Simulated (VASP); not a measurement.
# Ga4As3P (Cm) in VASP: single point with PBE

Aim: the single point of Ga4As3P with PBE.

Program: VASP 6.6.1. These are calculated values, not measurements. Logs are shortened: lines on timing, memory, paths and dates and some standing lists are left out, and cuts for length are marked.

## Step 1: The cell of the first run

Symmetry: Cm, No. 8, monoclinic system. Conventional cell: a = 14.733 Å, b = 3.958 Å, c = 6.847 Å, α = 90.00°, β = 117.68°, γ = 90.00°. Within 3.1 Å of P (site symmetry m) lie 4 Ga at 2.38 to 2.40 Å. Within 3.2 Å of As (site symmetry m) lie 4 Ga at 2.43 to 2.46 Å. As (site symmetry m) has 4 Ga at 2.44 to 2.46 Å within 3.2 Å. Within 3.2 Å of As (site symmetry m) lie 4 Ga at 2.43 to 2.46 Å. Ga (site symmetry m) has 1 P at 2.39 Å and 3 As at 2.44 Å within 3.2 Å. Ga (site symmetry m) has 1 P at 2.38 Å and 3 As at 2.44 to 2.46 Å within 3.1 Å. Within 3.2 Å of Ga (site symmetry m) lie 4 As at 2.43 to 2.44 Å. Ga (site symmetry m) has 2 P at 2.40 Å and 2 As at 2.46 Å within 3.2 Å.

## Step 2: Single point, PBE

Contents of INCAR:

```
ALGO = Normal
EDIFF = 1E-7
ENCUT = 520
GGA = PE
ISIF = 2
ISMEAR = -1
LASPH = True
LCHARG = False
LREAL = False
LWAVE = False
NBANDS = 46
NELM = 80
PREC = Accurate
SIGMA = 0.02
```

Contents of KPOINTS:

```
k-points
0
Gamma
  6 6 4
```

Contents of POSCAR:

```
Ga4As3P
1.0
    7.3675761183     -1.9787573924      0.0312131109
    7.3675761183      1.9787573924      0.0312131109
   -3.2086864574      0.0000000000      6.0490769253
P As Ga
1 3 4
Direct
    0.0000643894      0.0000643894      0.6661236756
    0.7490103980      0.7490103980      0.0817380626
    0.5002679478      0.5002679478      0.1679166774
    0.2518607893      0.2518607893      0.5853537583
    0.1832671914      0.1832671914      0.8490054838
    0.9376267242      0.9376267242      0.2770433921
    0.6874823518      0.6874823518      0.3548370791
    0.4404202082      0.4404202082      0.7679818713
```

Potentials or basis: VASP PAW PBE potentials, release 64 (P, As, Ga_d).

Run with:

```sh
> cat potpaw_PBE.64/P/POTCAR potpaw_PBE.64/As/POTCAR potpaw_PBE.64/Ga_d/POTCAR > POTCAR
> mpirun -np 1 vasp_std > vasp.out
```

OUTCAR:

```text
EDIFF = 1E-7
   ENCUT = 520
   GGA = PE
   ISIF = 2
   ISMEAR = -1
   LASPH = True
   LREAL = False
   NELM = 80
   PREC = Accurate

 ion  position               nearest neighbor table
   1  0.000  0.000  0.666-   6 2.38   5 2.39   8 2.40   8 2.40
   2  0.749  0.749  0.082-   7 2.43   5 2.44   5 2.44   6 2.46
   3  0.500  0.500  0.168-   7 2.44   6 2.44   6 2.44   8 2.46
   4  0.252  0.252  0.585-   7 2.43   7 2.43   5 2.44   8 2.46
   5  0.183  0.183  0.849-   1 2.39   2 2.44   2 2.44   4 2.44
   6  0.938  0.938  0.277-   1 2.38   3 2.44   3 2.44   2 2.46
   7  0.687  0.687  0.355-   2 2.43   4 2.43   4 2.43   3 2.44
   8  0.440  0.440  0.768-   1 2.40   1 2.40   3 2.46   4 2.46

  Warning from LATTYP: Got some problem with cell dimensions!
  Tried to take original basis but could not verify dimensions!
  LATTYP: Found a base centered monoclinic cell.
 ALAT       =    14.7331313896
 B/A-ratio  =     0.2686132825
 C/A-ratio  =     0.4647625898
 COS(beta)  =    -0.4646053595

  Lattice vectors:

 A1 = (  -4.1588896609,   1.9787573924,  -6.0802900362)
 A2 = (  -4.1588896609,  -1.9787573924,  -6.0802900362)
 A3 = (  -3.2086864574,   0.0000000000,   6.0490769253)

Analysis of symmetry for initial positions (statically):
=====================================================================
 Subroutine PRICEL returns:
 Original cell was already a primitive cell.

 Routine SETGRP: Setting up the symmetry group for a
 base centered monoclinic supercell.

 Subroutine GETGRP returns: Found  2 space group operations
 (whereof  2 operations were pure point group operations)
 out of a pool of  4 trial point group operations.

The static configuration has the point symmetry C_1h.

Analysis of symmetry for dynamics (positions and initial velocities):
=====================================================================
 Subroutine PRICEL returns:
 Original cell was already a primitive cell.

 Routine SETGRP: Setting up the symmetry group for a
 base centered monoclinic supercell.

 Subroutine GETGRP returns: Found  2 space group operations
 (whereof  2 operations were pure point group operations)
 out of a pool of  4 trial point group operations.

The dynamic configuration has the point symmetry C_1h.

 Subroutine INISYM returns: Found  2 space group operations
 (whereof  2 operations are pure point group operations),
 and found     1 'primitive' translations

----------------------------------------------------------------------------------------

                                     Primitive cell

  volume of cell :     176.7711

  direct lattice vectors                    reciprocal lattice vectors
     7.367576118 -1.978757392  0.031213111     0.067712758 -0.252683832  0.035917713
     7.367576118  1.978757392  0.031213111     0.067712758  0.252683832  0.035917713
    -3.208686457  0.000000000  6.049076925    -0.000698793  0.000000000  0.164943810

  length of vectors
     7.628737309  7.628737309  6.847408300     0.264053439  0.264053439  0.164945290

  position of ions in fractional coordinates (direct lattice)
     0.000064389  0.000064389  0.666123676
     0.749010398  0.749010398  0.081738063
     0.500267948  0.500267948  0.167916677
     0.251860789  0.251860789  0.585353758
     0.183267191  0.183267191  0.849005484
     0.937626724  0.937626724  0.277043392
     0.687482352  0.687482352  0.354837079
     0.440420208  0.440420208  0.767981871

  ion indices of the primitive-cell ions
   primitive index   ion index
                 1           1
                 2           2
                 3           3
                 4           4
                 5           5
                 6           6
                 7           7
                 8           8

----------------------------------------------------------------------------------------

 KPOINTS: k-points

Automatic generation of k-mesh.
 Grid dimensions read from file:
 generate k-points for:    6    6    4

 Generating k-lattice:

  Cartesian coordinates                     Fractional coordinates (reciprocal lattice)
     0.011285460 -0.042113972  0.005986285     0.166666667  0.000000000 -0.000000000
     0.011285460  0.042113972  0.005986285     0.000000000  0.166666667 -0.000000000
    -0.000174698  0.000000000  0.041235952    -0.000000000 -0.000000000  0.250000000

  Length of vectors
     0.044008906  0.044008906  0.041236322

  Shift w.r.t. Gamma in fractional coordinates (k-lattice)
     0.000000000  0.000000000  0.000000000

 Subroutine IBZKPT returns following result:
 ===========================================

 Found     47 irreducible k-points:

 Following reciprocal coordinates:
            Coordinates               Weight
  0.000000  0.000000  0.000000      1.000000
  0.166667 -0.000000 -0.000000      4.000000
  0.333333  0.000000  0.000000      4.000000
  0.500000 -0.000000  0.000000      2.000000
  0.166667  0.166667  0.000000      2.000000
  0.333333  0.166667  0.000000      4.000000
[... 16 lines left out ...]
 -0.333333  0.166667  0.250000      4.000000
 -0.166667  0.166667  0.250000      4.000000
 [... further k-points ...]
   k-points           NKPTS =     47   k-points in BZ     NKDIM =     47   number of bands    NBANDS=     46
   number of dos      NEDOS =    301   number of ions     NIONS =      8
   total plane-waves  NPLWV = 194400
   dimension x,y,z NGX =    60 NGY =   60 NGZ =   54
   dimension x,y,z NGXF=   120 NGYF=  120 NGZF=  108
   ions per type =               1   3   4
   NGX,Y,Z   is equivalent  to a cutoff of  13.08, 13.08, 13.11 a.u.
   NGXF,Y,Z  is equivalent  to a cutoff of  26.15, 26.15, 26.22 a.u.
 SYSTEM =  unknown system
   PREC   = accura    normal or accurate (medium, high low for compatibility)
   ISTART =      0    job   : 0-new  1-cont  2-samecut
   ICHARG =      2    charge: 1-file 2-atom 10-const
   ISPIN  =      1    spin polarized calculation?
   LNONCOLLINEAR =      F non collinear calculations
   LSORBIT =      F    spin-orbit coupling
   LASPH  =      T    aspherical Exc in radial PAW
   ENCUT  =  520.0 eV  38.22 Ry    6.18 a.u.  14.18 14.18 12.73*2*pi/ulx,y,z
   NELM   =     80;   NELMIN=  2; NELMDL= -5     # of ELM steps
   EDIFF  = 0.1E-06   stopping-criterion for ELM
   LREAL  =      F    real-space projection
   EDIFFG = 0.1E-05   stopping-criterion for IOM
   NSW    =      0    number of steps for IOM
   IBRION =     -1    ionic relax: 0-MD 1-quasi-New 2-CG
   NFREE  =      0    steps in history (QN), initial steepest desc. (CG)
   ISIF   =      2    stress and relaxation
   ISYM   =      2    0-nonsym 1-usesym 2-fastsym
   POTIM  = 0.5000    time-step for ionic-motion
   TEBEG  =    0.0;   TEEND  =   0.0 temperature during run
   PSTRESS=    0.0 pullay stress
   NELECT =      72.0000    total number of electrons
   NUPDOWN=      -1.0000    fix difference up-down
   EMIN   =  10.00;   EMAX   =-10.00  energy-range for DOS
   EFERMI =   0.00;   METHOD = LEGACY
   ISMEAR =    -1;   SIGMA  =   0.02  broadening in eV -4-tet -1-fermi 0-gaus
   EFERMI_NEDOS =   21; number of points for ismear=-14 and -15
   IALGO  =     38    algorithm
   IMIX   =      4    mixing-type and parameters
     AMIX     =   0.40;   BMIX     =  1.00
     AMIX_MAG =   1.60;   BMIX_MAG =  1.00
  volume/ion in A,a.u.               =      22.10       149.11
  Fermi-wavevector in a.u.,A,eV,Ry     =   1.213525  2.293229 20.036513  1.472642
  Thomas-Fermi vector in A             =   2.348974
   LORBIT       =      0    0 simple, 1 ext, 2 COOP (PROOUT), +10 PAW based schemes
   GGA     = PE    functional components
[... 5 lines left out ...]
 non-spin polarized calculation
  energy-cutoff  :      520.00
  volume of cell :      176.77
 maximum number of plane-waves:      4788
 NGX is ok and might be reduce to    60
   NGX = 29   NGY = 29   NGZ = 25

 number of electron      72.0000004 magnetization

 Free energy of the ion-electron system (eV)
  ---------------------------------------------------
  ext. energy  EPLUGINS =         0.00000000
  ---------------------------------------------------
  free energy    TOTEN  =       -33.72841796 eV

  energy without entropy =      -33.72841796  energy(sigma->0) =      -33.72841796

 E-fermi :   4.5569     XC(G=0):  -9.6210

 val. band max:        4.1859669379   @ k =   0.0000   0.0000   0.0000
 cond. band min:       4.9264661941   @ k =   0.0000   0.0000   0.0000
 fundamental gap:      0.7404992562
 Fermi energy:         4.5568864019

 k-point     1 :       0.0000    0.0000    0.0000
  band No.  band energies     occupation
      1     -10.8158      2.00000
      2     -10.7955      2.00000
      3     -10.7689      2.00000
      4     -10.7311      2.00000
      5     -10.7147      2.00000
      6     -10.6909      2.00000
[... 38 lines left out ...]
     45       8.0691      0.00000
     46       9.5722      0.00000

 k-point     2 :       0.1667   -0.0000   -0.0000
  band No.  band energies     occupation
      1     -10.8130      2.00000
      2     -10.7971      2.00000
      3     -10.7716      2.00000
      4     -10.7374      2.00000
      5     -10.7112      2.00000
      6     -10.6915      2.00000
[... 38 lines left out ...]
     45       8.5242      0.00000
     46       9.1200      0.00000

 k-point     3 :       0.3333    0.0000    0.0000
  band No.  band energies     occupation
      1     -10.8119      2.00000
      2     -10.8025      2.00000
      3     -10.7769      2.00000
      4     -10.7554      2.00000
      5     -10.7116      2.00000
      6     -10.6913      2.00000
[... 1018 lines left out ...]
     45       9.7308      0.00000
     46       9.9044      0.00000

 k-point    24 :      -0.1667    0.1667    0.2500
  band No.  band energies     occupation
      1     -10.8126      2.00000
      2     -10.8058      2.00000
      3     -10.7755      2.00000
      4     -10.7586      2.00000
      5     -10.7106      2.00000
      6     -10.6890      2.00000
[... 38 lines left out ...]
     45       9.2024      0.00000
     46       9.3536      0.00000

 [... further k-points ...]

------------------------ aborting loop because EDIFF is reached ----------------------------------------

  FORCE on cell =-STRESS in cart. coord.  units (eV):
  Direction    XX          YY          ZZ          XY          YZ          ZX
  --------------------------------------------------------------------------------------
  -------------------------------------------------------------------------------------
  Total        3.0842775      3.1557194      3.1057088      0.0000000      0.0000000     -0.0217105
  in kB       27.9545737     28.6020927     28.1488181      0.0000000      0.0000000     -0.1967745
  external PRESSURE =      28.2351615 kB  Pullay stress =       0.0000000 kB

 VOLUME and BASIS-vectors are now :
 -----------------------------------------------------------------------------
  energy-cutoff  :      520.00
  volume of cell :      176.77
      direct lattice vectors                 reciprocal lattice vectors
     7.367576118 -1.978757392  0.031213111     0.067712758 -0.252683832  0.035917713
     7.367576118  1.978757392  0.031213111     0.067712758  0.252683832  0.035917713
    -3.208686457  0.000000000  6.049076925    -0.000698793  0.000000000  0.164943810

 POSITION                                       TOTAL-FORCE (eV/Angst)
 -----------------------------------------------------------------------------------
     -2.13643      0.00000      4.02944        -0.008018      0.000000      0.001914
     10.77451      0.00000      0.54120         0.012930      0.000000     -0.005595
      6.83273      0.00000      1.04697        -0.005070      0.000000     -0.011209
      1.83299      0.00000      3.55657         0.012055      0.000000      0.016728
     -0.02372      0.00000      5.14714        -0.056164      0.000000     -0.031225
     12.92713      0.00000      1.73439        -0.016110      0.000000      0.057605
      8.99160      0.00000      2.18935        -0.003259      0.000000      0.001155
      4.02545      0.00000      4.67308         0.063637      0.000000     -0.029373
 -----------------------------------------------------------------------------------
    total drift:                               -0.001437      0.000000     -0.000565

  FREE ENERGIE OF THE ION-ELECTRON SYSTEM (eV)
  ---------------------------------------------------
  free  energy   TOTEN  =       -33.7284179633 eV

  energy  without entropy=      -33.7284179631  energy(sigma->0) =      -33.72841796
```

Wall time 23 min (1 thread of Intel Xeon 8259CL, shared host); peak memory 0.66 GiB.

Results:

| Property | Result |
| --- | --- |
| Free energy | -33.7284 eV |
| Pressure | 2.8 GPa |
| Largest force | 0.070 eV/Å |
| Band gap on the k mesh | 0.74 eV |

Forces on the atoms (eV/Å):
```
P   -0.008  0.000  0.002
As   0.013  0.000 -0.006
As  -0.005  0.000 -0.011
As   0.012  0.000  0.017
Ga  -0.056  0.000 -0.031
Ga  -0.016  0.000  0.058
Ga  -0.003  0.000  0.001
Ga   0.064  0.000 -0.029
```

Levels at points of the mesh, in eV from the valence-band top:
```
           k point  band 34  band 35  band 36  band 37  band 38  band 39
(0.00, 0.00, 0.00)    -0.22    -0.01     0.00     0.74     0.84     1.28
(0.50, 0.00, 0.00)    -2.68    -1.88    -1.68     2.46     2.54     3.22
(0.50, 0.50, 0.00)    -0.80    -0.59    -0.58     1.26     1.50     1.70
(0.00, 0.00, 0.50)    -1.15    -1.07    -0.87     1.38     1.65     2.60
(0.50, 0.00, 0.50)    -2.18    -2.01    -1.23     1.27     1.30     1.45
(0.50, 0.50, 0.50)    -1.12    -1.07    -0.86     1.48     1.59     2.35
```

A k mesh can miss the band edges.
